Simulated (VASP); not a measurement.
# Cr (I4/mmm) in VASP: further runs

Runs on Cr. Level: PBEsol. Tasks: single point.

Program: VASP 6.6.1. These are calculated values, not measurements. Logs are shortened: lines on timing, memory, paths and dates and some standing lists are left out, and cuts for length are marked.

## 1. The cell of the first run

The structure is tetragonal, space group I4/mmm (No. 139). Conventional cell: a = 2.550 Å, b = 2.550 Å, c = 3.680 Å, α = 90.00°, β = 90.00°, γ = 90.00°. Cr (site symmetry 4/mmm) has 12 Cr at 2.55 to 2.58 Å within 3.4 Å.

## 2. Single point, PBEsol (strain -0.0200 x Voigt [1, 1, 0, 0, 0, 0])

Input file INCAR:

```
SYSTEM = Cr
PREC = Accurate
ENCUT = 520
EDIFF = 1E-6
ISMEAR = 0
SIGMA = 0.15
LREAL = .False.
LASPH = .True.
NELM = 80
ALGO = Normal
ISIF = 2
LWAVE = .False.
LCHARG = .False.
GGA = PS
NBANDS = 12
```

Input file KPOINTS:

```
regular mesh
0
Gamma
  22 22 22
  0 0 0
```

Input file POSCAR:

```
Cr
1.0
    0.0000000000      1.8032000000      1.8400000000
    1.8032000000      0.0000000000      1.8400000000
    1.8032000000      1.8032000000      0.0000000000
Cr
1
Direct
    0.0000000000      0.0000000000      0.0000000000
```

Potentials or basis: VASP PAW PBE potentials, release 64 (Cr_pv).

On the command line:

```
> cat potpaw_PBE.64/Cr_pv/POTCAR > POTCAR
> mpirun -np 1 vasp_std > vasp.out
```

OUTCAR:

```text
SYSTEM = Cr
   PREC = Accurate
   ENCUT = 520
   EDIFF = 1E-6
   ISMEAR = 0
   LREAL = .False.
   LASPH = .True.
   NELM = 80
   ISIF = 2
   GGA = PS

 ion  position               nearest neighbor table
   1  0.000  0.000  0.000-

  LATTYP: Found a body centered tetragonal cell.
 ALAT       =     2.5501098957
 C/A-ratio  =     1.4430750636

  Lattice vectors:

 A1 = (  -1.8032000000,   0.0000000000,   1.8400000000)
 A2 = (   1.8032000000,   0.0000000000,   1.8400000000)
 A3 = (   0.0000000000,   1.8032000000,  -1.8400000000)

Analysis of symmetry for initial positions (statically):
=====================================================================
 Subroutine PRICEL returns:
 Original cell was already a primitive cell.

 Routine SETGRP: Setting up the symmetry group for a
 body centered tetragonal supercell.

 Subroutine GETGRP returns: Found 16 space group operations
 (whereof 16 operations were pure point group operations)
 out of a pool of 16 trial point group operations.

The static configuration has the point symmetry D_4h.

Analysis of symmetry for dynamics (positions and initial velocities):
=====================================================================
 Subroutine PRICEL returns:
 Original cell was already a primitive cell.

 Routine SETGRP: Setting up the symmetry group for a
 body centered tetragonal supercell.

 Subroutine GETGRP returns: Found 16 space group operations
 (whereof 16 operations were pure point group operations)
 out of a pool of 16 trial point group operations.

The dynamic configuration has the point symmetry D_4h.

 Subroutine INISYM returns: Found 16 space group operations
 (whereof 16 operations are pure point group operations),
 and found     1 'primitive' translations

----------------------------------------------------------------------------------------

                                     Primitive cell

  volume of cell :      11.9656

  direct lattice vectors                    reciprocal lattice vectors
     0.000000000  1.803200000  1.840000000    -0.277284827  0.277284827  0.271739130
     1.803200000  0.000000000  1.840000000     0.277284827 -0.277284827  0.271739130
     1.803200000  1.803200000  0.000000000     0.277284827  0.277284827 -0.271739130

  length of vectors
     2.576262844  2.576262844  2.550109896     0.477091087  0.477091087  0.477091087

  position of ions in fractional coordinates (direct lattice)
     0.000000000  0.000000000  0.000000000

  ion indices of the primitive-cell ions
   primitive index   ion index
                 1           1

----------------------------------------------------------------------------------------

 KPOINTS: regular mesh

Automatic generation of k-mesh.
 Grid dimensions read from file:
 generate k-points for:   22   22   22

 Generating k-lattice:

  Cartesian coordinates                     Fractional coordinates (reciprocal lattice)
    -0.012603856  0.012603856  0.012351779     0.045454545  0.000000000  0.000000000
     0.012603856 -0.012603856  0.012351779     0.000000000  0.045454545  0.000000000
     0.012603856  0.012603856 -0.012351779     0.000000000  0.000000000  0.045454545

  Length of vectors
     0.021685959  0.021685959  0.021685959

  Shift w.r.t. Gamma in fractional coordinates (k-lattice)
     0.000000000  0.000000000  0.000000000

 Subroutine IBZKPT returns following result:
 ===========================================

 Found    834 irreducible k-points:

 Following reciprocal coordinates:
            Coordinates               Weight
  0.000000  0.000000  0.000000      1.000000
  0.045455  0.000000  0.000000      8.000000
  0.090909  0.000000  0.000000      8.000000
  0.136364 -0.000000  0.000000      8.000000
  0.181818  0.000000  0.000000      8.000000
  0.227273 -0.000000  0.000000      8.000000
[... 16 lines left out ...]
  0.500000  0.045455  0.000000      8.000000
 -0.454545  0.045455  0.000000      8.000000
 [... further k-points ...]
   k-points           NKPTS =    834   k-points in BZ     NKDIM =    834   number of bands    NBANDS=     12
   number of dos      NEDOS =    301   number of ions     NIONS =      1
   total plane-waves  NPLWV =   8000
   dimension x,y,z NGX =    20 NGY =   20 NGZ =   20
   dimension x,y,z NGXF=    40 NGYF=   40 NGZF=   40
   ions per type =               1
   NGX,Y,Z   is equivalent  to a cutoff of  12.91, 12.91, 13.04 a.u.
   NGXF,Y,Z  is equivalent  to a cutoff of  25.81, 25.81, 26.08 a.u.
 SYSTEM =  Cr
   PREC   = accura    normal or accurate (medium, high low for compatibility)
   ISTART =      0    job   : 0-new  1-cont  2-samecut
   ICHARG =      2    charge: 1-file 2-atom 10-const
   ISPIN  =      1    spin polarized calculation?
   LNONCOLLINEAR =      F non collinear calculations
   LSORBIT =      F    spin-orbit coupling
   LASPH  =      T    aspherical Exc in radial PAW
   ENCUT  =  520.0 eV  38.22 Ry    6.18 a.u.   4.79  4.79  4.74*2*pi/ulx,y,z
   NELM   =     80;   NELMIN=  2; NELMDL= -5     # of ELM steps
   EDIFF  = 0.1E-05   stopping-criterion for ELM
   LREAL  =      F    real-space projection
[... 7 lines left out ...]
   TEBEG  =    0.0;   TEEND  =   0.0 temperature during run
   PSTRESS=    0.0 pullay stress
   NELECT =      12.0000    total number of electrons
   NUPDOWN=      -1.0000    fix difference up-down
   EMIN   =  10.00;   EMAX   =-10.00  energy-range for DOS
   EFERMI =   0.00;   METHOD = LEGACY
   ISMEAR =     0;   SIGMA  =   0.15  broadening in eV -4-tet -1-fermi 0-gaus
   EFERMI_NEDOS =   21; number of points for ismear=-14 and -15
   IALGO  =     38    algorithm
   IMIX   =      4    mixing-type and parameters
     AMIX     =   0.40;   BMIX     =  1.00
     AMIX_MAG =   1.60;   BMIX_MAG =  1.00
  volume/ion in A,a.u.               =      11.97        80.75
  Fermi-wavevector in a.u.,A,eV,Ry     =   1.638664  3.096627 36.534654  2.685221
  Thomas-Fermi vector in A             =   2.729599
   LORBIT       =      0    0 simple, 1 ext, 2 COOP (PROOUT), +10 PAW based schemes
   GGA     = PS    functional components
   LHFCALC =     F    Hartree Fock is set to
   AEXX    =    0.0000 exact exchange contribution
   IVDW    =     0    specifies the selected vdW correction
   LEPSILON=     F    determine dielectric tensor
   LRPA    =     F    only Hartree local field effects (RPA)
 non-spin polarized calculation
 Gauss-broadening in eV      SIGMA  =   0.15
  energy-cutoff  :      520.00
  volume of cell :       11.97
 maximum number of plane-waves:       342
   NGX =  9   NGY =  9   NGZ =  9

 number of electron      12.0000007 magnetization

 Free energy of the ion-electron system (eV)
  ---------------------------------------------------
  ext. energy  EPLUGINS =         0.00000000
  ---------------------------------------------------
  free energy    TOTEN  =        -9.82802145 eV

  energy without entropy =       -9.80694217  energy(sigma->0) =       -9.81748181

 E-fermi :  10.0828     XC(G=0): -13.6147

 val. band max:       10.0812598253   @ k =  -0.0455   0.2727   0.2273
 cond. band min:      10.0860459649   @ k =  -0.2727   0.1364   0.0909
 fundamental gap:      0.0047861395
 Fermi energy:        10.0827804000

 k-point     1 :       0.0000    0.0000    0.0000
  band No.  band energies     occupation
      1     -32.1628      2.00000
      2     -32.1516      2.00000
      3     -32.1516      2.00000
      4       2.5809      2.00000
      5       9.5458      2.00000
      6       9.7212      1.99935
      7       9.7212      1.99935
      8      11.2735      0.00000
      9      11.4785      0.00000
     10      17.5711      0.00000
     11      29.8513      0.00000
     12      34.9646      0.00000

 k-point     2 :       0.0455    0.0000    0.0000
  band No.  band energies     occupation
      1     -32.1747      2.00000
      2     -32.1597      2.00000
      3     -32.1536      2.00000
      4       2.6647      2.00000
      5       9.5471      2.00000
      6       9.7077      1.99959
      7       9.7493      1.99833
      8      11.2592      0.00000
      9      11.4607      0.00000
     10      17.5711      0.00000
     11      29.8832      0.00000
     12      34.4864      0.00000

 k-point     3 :       0.0909    0.0000    0.0000
  band No.  band energies     occupation
      1     -32.2241      2.00000
      2     -32.1683      2.00000
      3     -32.1593      2.00000
      4       2.9120      2.00000
      5       9.4860      2.00000
      6       9.7323      1.99905
      7       9.8270      1.98411
      8      11.2255      0.00000
      9      11.4155      0.00000
     10      17.5710      0.00000
     11      29.9054      0.00000
     12      33.0361      0.00000
[... 286 lines left out ...]
 k-point    23 :       0.5000    0.0455    0.0000
  band No.  band energies     occupation
      1     -32.9796      2.00000
      2     -32.2881      2.00000
      3     -32.2514      2.00000
      4       6.2508      2.00000
      5       9.3568      2.00000
      6       9.6704      1.99990
      7      10.6589      0.00000
      8      12.5529      0.00000
      9      12.8880      0.00000
     10      17.5670      0.00000
     11      19.3946      0.00000
     12      28.7419      0.00000

 k-point    24 :      -0.4545    0.0455    0.0000
  band No.  band energies     occupation
      1     -32.9752      2.00000
      2     -32.2902      2.00000
      3     -32.2477      2.00000
      4       6.2467      2.00000
      5       9.3768      2.00000
      6       9.6693      1.99990
      7      10.5963      0.00000
      8      12.4846      0.00000
      9      12.9126      0.00000
     10      17.5673      0.00000
     11      19.5012      0.00000
     12      28.7506      0.00000

 [... further k-points ...]
[... 5 lines left out ...]
  --------------------------------------------------------------------------------------
  -------------------------------------------------------------------------------------
  Total       -0.9487655     -0.9487655     -0.5077591      0.0000000     -0.0000000     -0.0000000
  in kB     -127.0380569   -127.0380569    -67.9880620      0.0000000     -0.0000000     -0.0000000
  external PRESSURE =    -107.3547252 kB  Pullay stress =       0.0000000 kB

 VOLUME and BASIS-vectors are now :
 -----------------------------------------------------------------------------
  energy-cutoff  :      520.00
  volume of cell :       11.97
      direct lattice vectors                 reciprocal lattice vectors
     0.000000000  1.803200000  1.840000000    -0.277284827  0.277284827  0.271739130
     1.803200000  0.000000000  1.840000000     0.277284827 -0.277284827  0.271739130
     1.803200000  1.803200000  0.000000000     0.277284827  0.277284827 -0.271739130

 POSITION                                       TOTAL-FORCE (eV/Angst)
 -----------------------------------------------------------------------------------
      0.00000      0.00000      0.00000        -0.000000      0.000000      0.000000
 -----------------------------------------------------------------------------------
    total drift:                               -0.000000     -0.000000     -0.000000

  FREE ENERGIE OF THE ION-ELECTRON SYSTEM (eV)
  ---------------------------------------------------
  free  energy   TOTEN  =        -9.8280214514 eV

  energy  without entropy=       -9.8069421747  energy(sigma->0) =       -9.81748181
```

It took 60 s on 1 thread of AMD EPYC 9R45 (Zen 5), shared host; peak memory 0.19 GiB.

Results:

```
Free energy            : -9.8280 eV
Pressure               : -10.7 GPa
Band gap on the k mesh : zero (bands 6 and 7 overlap by 2.83 eV)
```

Levels at points of the mesh, in eV from the Fermi level:
```csv
k point,band 3,band 4,band 5,band 6,band 7,band 8,band 9,band 10
"(0.00, 0.00, 0.00)",-42.23,-7.50,-0.54,-0.36,-0.36,1.19,1.40,7.49
"(0.50, 0.00, 0.00)",-42.33,-3.89,-0.65,-0.46,0.81,2.47,2.55,7.48
"(0.50, 0.50, 0.00)",-42.51,-4.09,-3.21,2.47,2.82,2.82,3.34,7.49
"(0.50, 0.00, 0.50)",-42.53,-4.09,-3.25,2.45,2.76,2.91,3.81,7.49
```

Caveat: the cell differs from its parent crystal (strain -0.0200 x Voigt [1, 1, 0, 0, 0, 0]); the stress differs along the axes, from -13 to -7 GPa; the PAW data sets were made with another functional, which shifts forces and pressure a little; the run has no spin polarisation. Spin polarisation is off, so any magnetic state and its effect on volume and gap are missing.

## 3. Single point, PBEsol (strain -0.0150 x Voigt [1, 1, 0, 0, 0, 0])

Input file INCAR:

```
SYSTEM = Cr
  ALGO = Normal
  EDIFF = 1E-6
  ENCUT = 520
  GGA = PS
  ISIF = 2
  ISMEAR = 0
  LASPH = .TRUE.
  LCHARG = .FALSE.
  LREAL = .FALSE.
  LWAVE = .FALSE.
  NBANDS = 12
  NELM = 100
  PREC = Accurate
  SIGMA = 0.15
```

Input file KPOINTS:

```
k-points
0
G
  22 22 22
  0 0 0
```

Input file POSCAR:

```
Cr
1.0
    0.0000000000      1.8124000000      1.8400000000
    1.8124000000      0.0000000000      1.8400000000
    1.8124000000      1.8124000000      0.0000000000
Cr
1
Direct
    0.0000000000      0.0000000000      0.0000000000
```

Potentials or basis: VASP PAW PBE potentials, release 64 (Cr_pv).

On the command line:

```
> cat potpaw_PBE.64/Cr_pv/POTCAR > POTCAR
> mpirun -np 1 vasp_std > vasp.out
```

OUTCAR:

```text
SYSTEM = Cr
   EDIFF = 1E-6
   ENCUT = 520
   GGA = PS
   ISIF = 2
   ISMEAR = 0
   LASPH = .TRUE.
   LREAL = .FALSE.
   NELM = 100
   PREC = Accurate

 ion  position               nearest neighbor table
   1  0.000  0.000  0.000-

  LATTYP: Found a body centered tetragonal cell.
 ALAT       =     2.5631206604
 C/A-ratio  =     1.4357498095

  Lattice vectors:

 A1 = (  -1.8124000000,   0.0000000000,   1.8400000000)
 A2 = (   1.8124000000,   0.0000000000,   1.8400000000)
 A3 = (   0.0000000000,   1.8124000000,  -1.8400000000)

Analysis of symmetry for initial positions (statically):
=====================================================================
 Subroutine PRICEL returns:
 Original cell was already a primitive cell.

 Routine SETGRP: Setting up the symmetry group for a
 body centered tetragonal supercell.

 Subroutine GETGRP returns: Found 16 space group operations
 (whereof 16 operations were pure point group operations)
 out of a pool of 16 trial point group operations.

The static configuration has the point symmetry D_4h.

Analysis of symmetry for dynamics (positions and initial velocities):
=====================================================================
 Subroutine PRICEL returns:
 Original cell was already a primitive cell.

 Routine SETGRP: Setting up the symmetry group for a
 body centered tetragonal supercell.

 Subroutine GETGRP returns: Found 16 space group operations
 (whereof 16 operations were pure point group operations)
 out of a pool of 16 trial point group operations.

The dynamic configuration has the point symmetry D_4h.

 Subroutine INISYM returns: Found 16 space group operations
 (whereof 16 operations are pure point group operations),
 and found     1 'primitive' translations

----------------------------------------------------------------------------------------

[... 109 lines left out ...]
     AMIX     =   0.40;   BMIX     =  1.00
     AMIX_MAG =   1.60;   BMIX_MAG =  1.00
  volume/ion in A,a.u.               =      12.09        81.57
  Fermi-wavevector in a.u.,A,eV,Ry     =   1.633114  3.086139 36.287590  2.667063
  Thomas-Fermi vector in A             =   2.724973
   LORBIT       =      0    0 simple, 1 ext, 2 COOP (PROOUT), +10 PAW based schemes
   GGA     = PS    functional components
   LHFCALC =     F    Hartree Fock is set to
   AEXX    =    0.0000 exact exchange contribution
   IVDW    =     0    specifies the selected vdW correction
   LEPSILON=     F    determine dielectric tensor
   LRPA    =     F    only Hartree local field effects (RPA)
 non-spin polarized calculation
 Gauss-broadening in eV      SIGMA  =   0.15
  energy-cutoff  :      520.00
  volume of cell :       12.09
 maximum number of plane-waves:       342
   NGX =  9   NGY =  9   NGZ =  9

 number of electron      12.0000005 magnetization

 Free energy of the ion-electron system (eV)
  ---------------------------------------------------
  ext. energy  EPLUGINS =         0.00000000
  ---------------------------------------------------
  free energy    TOTEN  =        -9.81774064 eV

  energy without entropy =       -9.79627610  energy(sigma->0) =       -9.80700837

 E-fermi :   9.9435     XC(G=0): -13.5559

 val. band max:        9.9426520664   @ k =  -0.4545   0.0455   0.1818
 cond. band min:       9.9448519596   @ k =   0.1818   0.1364   0.0455
 fundamental gap:      0.0021998932
 Fermi energy:         9.9435139603

 k-point     1 :       0.0000    0.0000    0.0000
  band No.  band energies     occupation
      1     -32.3148      2.00000
      2     -32.3067      2.00000
      3     -32.3067      2.00000
      4       2.4790      2.00000
      5       9.4472      2.00000
      6       9.5762      1.99947
      7       9.5762      1.99947
      8      11.1476      0.00000
      9      11.2981      0.00000
     10      17.4243      0.00000
     11      29.6461      0.00000
     12      34.8038      0.00000
[... 331 lines left out ...]
 k-point    24 :      -0.4545    0.0455    0.0000
  band No.  band energies     occupation
      1     -33.1023      2.00000
      2     -32.4366      2.00000
      3     -32.4027      2.00000
      4       6.1496      2.00000
      5       9.2731      2.00000
      6       9.5177      1.99994
      7      10.4428      0.00000
      8      12.3235      0.00000
      9      12.7270      0.00000
     10      17.4201      0.00000
     11      19.2478      0.00000
     12      28.5613      0.00000

 [... further k-points ...]
[... 5 lines left out ...]
  --------------------------------------------------------------------------------------
  -------------------------------------------------------------------------------------
  Total       -1.0808045     -1.0808045     -0.7470363      0.0000000      0.0000000      0.0000000
  in kB     -143.2523653   -143.2523653    -99.0139394      0.0000000      0.0000000      0.0000000
  external PRESSURE =    -128.5062233 kB  Pullay stress =       0.0000000 kB

 VOLUME and BASIS-vectors are now :
 -----------------------------------------------------------------------------
  energy-cutoff  :      520.00
  volume of cell :       12.09
      direct lattice vectors                 reciprocal lattice vectors
     0.000000000  1.812400000  1.840000000    -0.275877290  0.275877290  0.271739130
     1.812400000  0.000000000  1.840000000     0.275877290 -0.275877290  0.271739130
     1.812400000  1.812400000  0.000000000     0.275877290  0.275877290 -0.271739130

 POSITION                                       TOTAL-FORCE (eV/Angst)
 -----------------------------------------------------------------------------------
      0.00000      0.00000      0.00000         0.000000     -0.000000      0.000000
 -----------------------------------------------------------------------------------
    total drift:                               -0.000000     -0.000000     -0.000000

  FREE ENERGIE OF THE ION-ELECTRON SYSTEM (eV)
  ---------------------------------------------------
  free  energy   TOTEN  =        -9.8177406442 eV

  energy  without entropy=       -9.7962760972  energy(sigma->0) =       -9.80700837
```

It took 60 s on 1 thread of AMD EPYC 9R45 (Zen 5), shared host; peak memory 0.19 GiB.

What came out:

* Free energy: -9.8177 eV
* Pressure: -12.9 GPa
* Band gap on the k mesh: zero (bands 6 and 7 overlap by 2.80 eV)

Levels at points of the mesh, in eV from the Fermi level:
```csv
k point,band 4,band 5,band 6,band 7,band 8,band 9
"(0.00, 0.00, 0.00)",-7.46,-0.50,-0.37,-0.37,1.20,1.35
"(0.50, 0.00, 0.00)",-3.85,-0.62,-0.47,0.79,2.44,2.50
"(0.50, 0.50, 0.00)",-4.04,-3.17,2.43,2.79,2.79,3.37
"(0.50, 0.00, 0.50)",-4.04,-3.20,2.42,2.74,2.85,3.73
```

Caveat: the cell differs from its parent crystal (strain -0.0150 x Voigt [1, 1, 0, 0, 0, 0]); the cell stands under tension; the PAW data sets were made with another functional, which shifts forces and pressure a little; the run has no spin polarisation.
